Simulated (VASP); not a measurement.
# GaN in VASP: single point with PBE

Aim: the single point of GaN with PBE.

Everything below comes from runs of VASP 6.6.1. Logs are shortened: lines on timing, memory, paths and dates and some standing lists are left out, and cuts for length are marked.

## 1. The cell of the first run

The cell holds a slab with vacuum, 8 atoms: a = 3.216 Å, b = 4.548 Å, c = 20.824 Å, α = 90.00°, β = 90.00°, γ = 90.00°.

## 2. Single point, PBE

Contents of POSCAR:

```
GaN
1.0
    3.2162655415      0.0000000000      0.0000000000
    0.0000000000      4.5484863490      0.0000000000
    0.0000000000      0.0000000000     20.8244000000
Ga N
4 4
Direct
    0.0000000000      0.8750000000      0.3841647704
    0.5000000000      0.3750000000      0.4613882565
    0.0000000000      0.8750000000      0.5386117431
    0.5000000000      0.3750000000      0.6158352296
    0.5000000000      0.6250000000      0.3841647704
    0.0000000000      0.1250000000      0.4613882565
    0.5000000000      0.6250000000      0.5386117431
    0.0000000000      0.1250000000      0.6158352296
```

Contents of INCAR.step1:

```
PREC = Accurate
ENCUT = 520
EDIFF = 1E-6
ISMEAR = -1
SIGMA = 0.02
LREAL = F
LASPH = T
NELM = 60
ALGO = Normal
ISIF = 2
LWAVE = F
LCHARG = T
LDIPOL = T
IDIPOL = 3
DIPOL = 0.5 0.5 0.500
GGA = PE
NBANDS = 46
```

Contents of KPOINTS.step1:

```
regular mesh
0
Gamma
  8 6 1
```

Contents of INCAR.step2:

```
PREC = Accurate
ENCUT = 520
EDIFF = 1E-6
ISMEAR = -5
SIGMA = 0.02
LREAL = F
LASPH = T
NELM = 60
ALGO = Normal
ISIF = 2
LWAVE = F
LCHARG = F
LDIPOL = T
IDIPOL = 3
DIPOL = 0.5 0.5 0.500
GGA = PE
LORBIT = 10
NEDOS = 2001
ICHARG = 11
```

Contents of KPOINTS.step2:

```
regular mesh
0
Gamma
  12 9 1
```

Potentials or basis: VASP PAW PBE potentials, release 64 (Ga_d, N).

Launch:

```sh
> cat potpaw_PBE.64/Ga_d/POTCAR potpaw_PBE.64/N/POTCAR > POTCAR
> cp INCAR.step1 INCAR
> cp KPOINTS.step1 KPOINTS
> mpirun -np 1 vasp_std > vasp.out
> cp INCAR.step2 INCAR
> cp KPOINTS.step2 KPOINTS
> mpirun -np 1 vasp_std > vasp.out
```

OUTCAR:

```text
PREC = Accurate
   ENCUT = 520
   EDIFF = 1E-6
   ISMEAR = -5
   LREAL = F
   LASPH = T
   NELM = 60
   ISIF = 2
   GGA = PE
   LORBIT = 10
   ICHARG = 11

 ion  position               nearest neighbor table
   1  0.000  0.875  0.384-   6 1.97   5 1.97   5 1.97
   2  0.500  0.375  0.461-   5 1.97   6 1.97   6 1.97   7 1.97
   3  0.000  0.875  0.539-   7 1.97   7 1.97   8 1.97   6 1.97
   4  0.500  0.375  0.616-   8 1.97   8 1.97   7 1.97
   5  0.500  0.625  0.384-   2 1.97   1 1.97   1 1.97
   6  0.000  0.125  0.461-   1 1.97   2 1.97   2 1.97   3 1.97
   7  0.500  0.625  0.539-   3 1.97   3 1.97   4 1.97   2 1.97
   8  0.000  0.125  0.616-   4 1.97   4 1.97   3 1.97

  LATTYP: Found a simple orthorhombic cell.
 ALAT       =     3.2162655415
 B/A-ratio  =     1.4142135624
 C/A-ratio  =     6.4747141464

  Lattice vectors:

 A1 = (   3.2162655415,   0.0000000000,   0.0000000000)
 A2 = (   0.0000000000,   4.5484863490,   0.0000000000)
 A3 = (   0.0000000000,   0.0000000000,  20.8244000000)

Analysis of symmetry for initial positions (statically):
=====================================================================
 Subroutine PRICEL returns:
 Original cell was already a primitive cell.

 Routine SETGRP: Setting up the symmetry group for a
 simple orthorhombic supercell.

 Subroutine GETGRP returns: Found  4 space group operations
 (whereof  2 operations were pure point group operations)
 out of a pool of  8 trial point group operations.

The static configuration has the point symmetry C_1h.
 The point group associated with its full space group is C_2v.

Analysis of symmetry for dynamics (positions and initial velocities):
=====================================================================
 Subroutine PRICEL returns:
 Original cell was already a primitive cell.

 Routine SETGRP: Setting up the symmetry group for a
 simple orthorhombic supercell.

 Subroutine GETGRP returns: Found  4 space group operations
 (whereof  2 operations were pure point group operations)
 out of a pool of  8 trial point group operations.

The dynamic configuration has the point symmetry C_1h.
 The point group associated with its full space group is C_2v.

 Subroutine INISYM returns: Found  4 space group operations
 (whereof  2 operations are pure point group operations),
 and found     1 'primitive' translations

----------------------------------------------------------------------------------------

                                     Primitive cell

  volume of cell :     304.6431

  direct lattice vectors                    reciprocal lattice vectors
     3.216265541  0.000000000  0.000000000     0.310919601  0.000000000  0.000000000
     0.000000000  4.548486349  0.000000000     0.000000000  0.219853359  0.000000000
     0.000000000  0.000000000 20.824400000     0.000000000  0.000000000  0.048020591

  length of vectors
     3.216265541  4.548486349 20.824400000     0.310919601  0.219853359  0.048020591

  position of ions in fractional coordinates (direct lattice)
     0.000000000  0.875000000  0.384164770
     0.500000000  0.375000000  0.461388257
     0.000000000  0.875000000  0.538611743
     0.500000000  0.375000000  0.615835230
     0.500000000  0.625000000  0.384164770
     0.000000000  0.125000000  0.461388257
     0.500000000  0.625000000  0.538611743
     0.000000000  0.125000000  0.615835230

  ion indices of the primitive-cell ions
   primitive index   ion index
                 1           1
                 2           2
                 3           3
                 4           4
                 5           5
                 6           6
                 7           7
                 8           8

----------------------------------------------------------------------------------------

 KPOINTS: regular mesh

Automatic generation of k-mesh.
 Grid dimensions read from file:
 generate k-points for:   12    9    1

 Generating k-lattice:

  Cartesian coordinates                     Fractional coordinates (reciprocal lattice)
     0.025909967  0.000000000  0.000000000     0.083333333  0.000000000  0.000000000
     0.000000000  0.024428151  0.000000000     0.000000000  0.111111111  0.000000000
     0.000000000  0.000000000  0.048020591     0.000000000  0.000000000  1.000000000

  Length of vectors
     0.025909967  0.024428151  0.048020591

  Shift w.r.t. Gamma in fractional coordinates (k-lattice)
     0.000000000  0.000000000  0.000000000

 TETIRR: Found    306 inequivalent tetrahedra from      648

 Subroutine IBZKPT returns following result:
 ===========================================

 Found     35 irreducible k-points:

 Following reciprocal coordinates:
            Coordinates               Weight
  0.000000  0.000000  0.000000      1.000000
  0.083333  0.000000  0.000000      2.000000
  0.166667  0.000000  0.000000      2.000000
  0.250000  0.000000  0.000000      2.000000
  0.333333  0.000000  0.000000      2.000000
  0.416667  0.000000  0.000000      2.000000
[... 16 lines left out ...]
  0.083333  0.333333  0.000000      4.000000
  0.166667  0.333333  0.000000      4.000000
 [... further k-points ...]
   k-points           NKPTS =     35   k-points in BZ     NKDIM =     35   number of bands    NBANDS=     43
   number of dos      NEDOS =   2001   number of ions     NIONS =      8
   total plane-waves  NPLWV = 138240
   dimension x,y,z NGX =    24 NGY =   36 NGZ =  160
   dimension x,y,z NGXF=    48 NGYF=   72 NGZF=  320
   ions per type =               4   4
   NGX,Y,Z   is equivalent  to a cutoff of  12.41, 13.16, 12.77 a.u.
   NGXF,Y,Z  is equivalent  to a cutoff of  24.81, 26.32, 25.55 a.u.
 SYSTEM =  unknown system
   PREC   = accura    normal or accurate (medium, high low for compatibility)
   ISTART =      0    job   : 0-new  1-cont  2-samecut
   ICHARG =     11    charge: 1-file 2-atom 10-const
   ISPIN  =      1    spin polarized calculation?
   LNONCOLLINEAR =      F non collinear calculations
   LSORBIT =      F    spin-orbit coupling
   LASPH  =      T    aspherical Exc in radial PAW
   ENCUT  =  520.0 eV  38.22 Ry    6.18 a.u.   5.98  8.46 38.72*2*pi/ulx,y,z
   NELM   =     60;   NELMIN=  2; NELMDL=  0     # of ELM steps
   EDIFF  = 0.1E-05   stopping-criterion for ELM
   LREAL  =      F    real-space projection
   EDIFFG = 0.1E-04   stopping-criterion for IOM
   NSW    =      0    number of steps for IOM
   IBRION =     -1    ionic relax: 0-MD 1-quasi-New 2-CG
   NFREE  =      0    steps in history (QN), initial steepest desc. (CG)
   ISIF   =      2    stress and relaxation
   ISYM   =      2    0-nonsym 1-usesym 2-fastsym
   POTIM  = 0.5000    time-step for ionic-motion
   TEBEG  =    0.0;   TEEND  =   0.0 temperature during run
   PSTRESS=    0.0 pullay stress
   NELECT =      72.0000    total number of electrons
   NUPDOWN=      -1.0000    fix difference up-down
   EMIN   =  10.00;   EMAX   =-10.00  energy-range for DOS
   EFERMI =   0.00;   METHOD = LEGACY
   ISMEAR =    -5;   SIGMA  =   0.02  broadening in eV -4-tet -1-fermi 0-gaus
   EFERMI_NEDOS =   21; number of points for ismear=-14 and -15
   IALGO  =     38    algorithm
   IMIX   =      4    mixing-type and parameters
     AMIX     =   0.40;   BMIX     =  1.00
     AMIX_MAG =   1.60;   BMIX_MAG =  1.00
  volume/ion in A,a.u.               =      38.08       256.98
  Fermi-wavevector in a.u.,A,eV,Ry     =   1.012174  1.912732 13.939121  1.024496
  Thomas-Fermi vector in A             =   2.145268
   LORBIT       =     10    0 simple, 1 ext, 2 COOP (PROOUT), +10 PAW based schemes
   GGA     = PE    functional components
   LHFCALC =     F    Hartree Fock is set to
   AEXX    =    0.0000 exact exchange contribution
   IVDW    =     0    specifies the selected vdW correction
   LEPSILON=     F    determine dielectric tensor
   LRPA    =     F    only Hartree local field effects (RPA)
 non-spin polarized calculation
 Fermi weights with tetrahedron method with Bloechl corrections
  energy-cutoff  :      520.00
  volume of cell :      304.64
 maximum number of plane-waves:      8268
 NGX is ok and might be reduce to    24

 number of electron      72.0000041 magnetization

 dipolmoment           0.000000      0.000000     -0.000000 electrons x Angstroem

 Free energy of the ion-electron system (eV)
  ---------------------------------------------------
  ext. energy  EPLUGINS =         0.00000000
  ---------------------------------------------------
  free energy    TOTEN  =       -44.63449213 eV

  energy without entropy =      -44.63449213  energy(sigma->0) =      -44.63449213

 E-fermi :  -2.0612     XC(G=0):  -4.3830

 val. band max:       -2.0634336418   @ k =   0.2500   0.4444   0.0000
 cond. band min:      -1.3817519471   @ k =   0.0000   0.0000   0.0000
 fundamental gap:      0.6816816947
 Fermi energy:        -2.0611664121

 k-point     1 :       0.0000    0.0000    0.0000
  band No.  band energies     occupation
      1     -17.6024      2.00000
      2     -17.1124      2.00000
      3     -16.5529      2.00000
      4     -16.5456      2.00000
      5     -15.8556      2.00000
      6     -15.8046      2.00000
[... 35 lines left out ...]
     42       3.1464      0.00000
     43       3.8362      0.00000
[... 1017 lines left out ...]
      3     -16.5195      2.00000
      4     -16.5156      2.00000
      5     -15.8494      2.00000
      6     -15.8459      2.00000
[... 35 lines left out ...]
     42       3.9482      0.00000
     43       4.5148      0.00000

 [... further k-points ...]

------------------------ aborting loop because EDIFF is reached ----------------------------------------

 vacuum level on the upper side and lower side of the slab       (xc-potential included)        -0.091        -0.091

  FORCE on cell =-STRESS in cart. coord.  units (eV):
  Direction    XX          YY          ZZ          XY          YZ          ZX
  --------------------------------------------------------------------------------------
  -------------------------------------------------------------------------------------
  Total       -3.6256215     -5.6072472     -1.8170593      0.0000000      0.0000000      0.0000000
  in kB      -19.0678510    -29.4896074     -9.5562696      0.0000000      0.0000000      0.0000000
  external PRESSURE =     -19.3712427 kB  Pullay stress =       0.0000000 kB

 VOLUME and BASIS-vectors are now :
 -----------------------------------------------------------------------------
  energy-cutoff  :      520.00
  volume of cell :      304.64
      direct lattice vectors                 reciprocal lattice vectors
     3.216265541  0.000000000  0.000000000     0.310919601  0.000000000  0.000000000
     0.000000000  4.548486349  0.000000000     0.000000000  0.219853359  0.000000000
     0.000000000  0.000000000 20.824400000     0.000000000  0.000000000  0.048020591

 POSITION                                       TOTAL-FORCE (eV/Angst)
 -----------------------------------------------------------------------------------
      0.00000      3.97993      8.00000         0.000000     -2.266609      1.407025
      1.60813      1.70568      9.60813         0.000000      0.170293     -0.523534
      0.00000      3.97993     11.21627         0.000000      0.170293      0.523534
      1.60813      1.70568     12.82440         0.000000     -2.266609     -1.407025
      1.60813      2.84280      8.00000         0.000000      1.413080     -0.699580
      0.00000      0.56856      9.60813         0.000000      0.683236     -0.690328
      1.60813      2.84280     11.21627         0.000000      0.683236      0.690328
      0.00000      0.56856     12.82440         0.000000      1.413080      0.699580
 -----------------------------------------------------------------------------------
    total drift:                                0.000000      0.001767     -0.000030

  FREE ENERGIE OF THE ION-ELECTRON SYSTEM (eV)
  ---------------------------------------------------
  free  energy   TOTEN  =       -44.6344921304 eV

  energy  without entropy=      -44.6344921304  energy(sigma->0) =      -44.63449213

 vacuum level on the upper side and lower side of the slab         3.068         3.068

 total charge

# of ion       s       p       d       tot
------------------------------------------
    1        0.850   0.705  10.089  11.645
    2        0.785   0.848  10.155  11.787
    3        0.785   0.848  10.155  11.787
    4        0.850   0.705  10.089  11.645
    5        1.254   2.364   0.000   3.617
    6        1.239   2.472   0.000   3.711
    7        1.239   2.472   0.000   3.711
    8        1.254   2.364   0.000   3.617
--------------------------------------------------
tot          8.256  12.777  40.489  61.521
```

It took 9.8 min on 1 thread of Intel Xeon 6975P-C (Granite Rapids), shared host; peak memory 0.53 GiB.

Results:

```yaml
Valence_electrons_inside_the_program's_atomic_spheres: Ga 11.64, 11.79 (each value once); N 3.62, 3.71 (each value once)
```

Levels at points of the mesh, in eV from the valence-band top:
```csv
k point,band 34,band 35,band 36,band 37,band 38,band 39
"(0.00, 0.00, 0.00)",-0.31,-0.20,-0.02,0.68,1.97,4.20
"(0.50, 0.00, 0.00)",-1.96,-0.07,-0.07,2.32,2.32,4.23
```
